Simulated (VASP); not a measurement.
Runs of VASP 6.6.1 on BP. The structure is cubic, space group Fm-3m (No. 225). The conventional cell has a = 4.311 Å, b = 4.311 Å, c = 4.311 Å, α = 90.00°, β = 90.00°, γ = 90.00°. B (site symmetry m-3m) has 6 P at 2.16 Å within 2.9 Å. P (site symmetry m-3m) has 6 B at 2.16 Å within 2.9 Å. 

```csv
level,k mesh,cutoff (eV),smearing,grid for exact exchange (PRECFOCK),share of exact exchange,screening parameter,gap on the mesh (eV),pressure (GPa)
PBE-based screened hybrid with 5 % exact exchange,4 × 4 × 4,420,fermi-dirac 0.02 eV,Normal,0.05,0.5 1/Å,none,1.7
PBE,5 × 5 × 5,500,fermi-dirac 0.02 eV,-,-,-,none,(a)
PBE-based global hybrid with 35 % exact exchange,4 × 4 × 4,420,fermi-dirac 0.02 eV,Normal,0.35,-,none,-6.0
PBE,"8 × 8 × 8, shifted",500,fermi-dirac 0.02 eV,-,-,-,none,1.6
PBE-based global hybrid with 30 % exact exchange,4 × 4 × 4,420,fermi-dirac 0.02 eV,Normal,0.3,-,none,(b)
PBE,8 × 8 × 8,500,tetrahedron,-,-,-,none,-0.6
PBE,8 × 8 × 8,500,methfessel-paxton 0.05 eV,-,-,-,none,-0.4
PBE,8 × 8 × 8,500,fermi-dirac 0.02 eV,-,-,-,none,-0.4
```

Alike in all rows: task single point; potentials or basis VASP PAW PBE potentials, release 64 (B, P); no spin polarisation; cell as given.

Q: Estimate the missing entries.

A: (a) 4.6; (b) -5.1.

Caveats: some runs use coarse meshes; the structure was generated, so it needn't be the stable form of BP; the PAW data sets were made with another functional, which shifts forces and pressure a little (at least some runs); tetrahedron occupations give inexact forces and stress in metals (at least some runs).

A gap of «none» marks levels without a gap at the run's occupations.

Timing: 8 timed runs behind this (inputs of 2 atoms) took 6.3 s to 3.4 min of wall time each (median 54 s), on one MPI rank of Intel Xeon 8259CL. Launch command: `mpirun -np 1 vasp_std > vasp.out`. The hosts were shared, so the times are rough.
